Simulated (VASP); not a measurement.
Here is a VASP 6.6.1 calculation.

INCAR

```
SYSTEM = SnTeSe
PREC = Accurate ; ENCUT = 400
EDIFF = 1E-6 ; ISMEAR = 0
SIGMA = 0.1 ; LREAL = .False.
LASPH = .True. ; NELM = 120
ALGO = Normal ; ISIF = 2
LWAVE = .False. ; LCHARG = .False.
LDIPOL = .True. ; IDIPOL = 3
DIPOL = 0.5 0.5 0.500 ; GGA = PE
IVDW = 12 ; NBANDS = 20
GGA_COMPAT = .False. ; NELMDL = -8
```

The input KPOINTS:

```
regular mesh
0
Gamma
  6 6 1
  0 0 0
```

The input POSCAR:

```
SnTeSe
1.0
    3.4730578400      0.0000000000      0.0000000000
   -1.7365289200      3.0077563183      0.0000000000
    0.0000000000      0.0000000000     32.0000000000
Sn Se Te
1 1 1
Direct
    0.0000000000      0.0000000000      0.5000000000
    0.3333333333      0.6666666667      0.5509465998
    0.3333333333      0.6666666667      0.4490534002
```

Potentials or basis: VASP PAW PBE potentials, release 64 (Sn_d, Se, Te).

Command:

```console
$ cat potpaw_PBE.64/Sn_d/POTCAR potpaw_PBE.64/Se/POTCAR potpaw_PBE.64/Te/POTCAR > POTCAR
$ mpirun -np 1 vasp_std > vasp.out
```

Q: Predict the dispersion energy per atom.

A: -0.359 eV.

Q: Estimate the band gap on the k mesh.

A: Zero (bands 13 and 14 overlap by 1.10 eV).

Q: Estimate the largest force.

A: 6.898 eV/Å.

Forces in eV/Å, atoms in the order of the input:
```
Sn   0.000  0.000  3.919
Se   0.000  0.000  2.979
Te   0.000  0.000 -6.898
```

Caveat: spin-orbit coupling is left out, which moves the levels of the heavy elements.

Time and hardware: the PBE+D3(BJ) single point behind this (3 atoms in its input) took 51 s of wall time on one MPI rank of AMD EPYC 7R13 (Zen 3). The host was shared, so the time is rough.
